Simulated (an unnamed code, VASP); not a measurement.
One calculation of Na3ZrB, two programs

```xyz
10
Lattice="6.1545 0.0000 0.0000 -3.0773 5.3300 0.0000 0.0000 0.0000 5.2581" Properties=species:S:1:pos:R:3 pbc="T T T"
Na    0.0000    1.5564    1.3145
Na    4.8067    0.7782    3.9436
Na    3.0773    3.7736    3.9436
Na   -1.7294    4.5518    1.3145
Na    1.7294    4.5518    1.3145
Na    1.3478    0.7782    3.9436
Zr    0.0000    3.5533    3.9436
Zr    3.0773    1.7767    1.3145
B     0.0000    0.0000    2.6291
B     0.0000    0.0000    0.0000
```

Alike in both runs: task relaxation of cell and atoms; functional PBE; k mesh 3 × 3 × 4; occupations gaussian, width 0.1 eV; no spin polarisation.

```csv
,VASP,unnamed code
version,VASP 6.6.1,unnamed code
potentials or method,"VASP PAW PBE potentials, release 64 (Na_pv, Zr_sv, B), cutoff 600 eV","scalar-relativistic, plane waves, PAW"
valence electrons in the cell,72,84
```

VASP gave:

| Quantity | Value |
| --- | --- |
| gap on the k mesh at the Fermi level, each at its own relaxed structure (eV) | none |
| relaxed volume (Å³/atom) | 23.70 |
| relaxed cell length with the largest relative difference (Å) | 5.615 |

Task: Which values does the unnamed code return?

Result: gap on the k mesh at the Fermi level, each at its own relaxed structure (eV): none; relaxed volume (Å³/atom): 23.73; relaxed cell length with the largest relative difference (Å): 5.627.

A gap of «none» marks a metal or a gap that the smearing closes. VASP's potentials hold 72 valence electrons a cell and the unnamed code's 84, so a difference there can come from the potentials and not from the codes.

The k mesh is coarse, so the values compare programs but aren't converged. Noted on VASP's run: the volume moved by over 15 %.

Run times:

|  | VASP | unnamed code |
| --- | --- | --- |
| wall time | not given | 33 s |
| run on | 1 core | 1 thread |
| processor | Intel Xeon 6975P-C (Granite Rapids) | virtual AMD Turin (Zen 5) |
| launch command | `mpirun -np 1 vasp_std > vasp.out` | `dft run input.yaml --threads 1 --pin off --max-ram 2560MiB --backend cpu --events-out ev --progress --plain --runs-dir out` |

Each run was timed once on a host shared with other jobs, which can slow it. The unnamed code's time covers its whole relaxation, of 9 steps. The unnamed code was a development build.
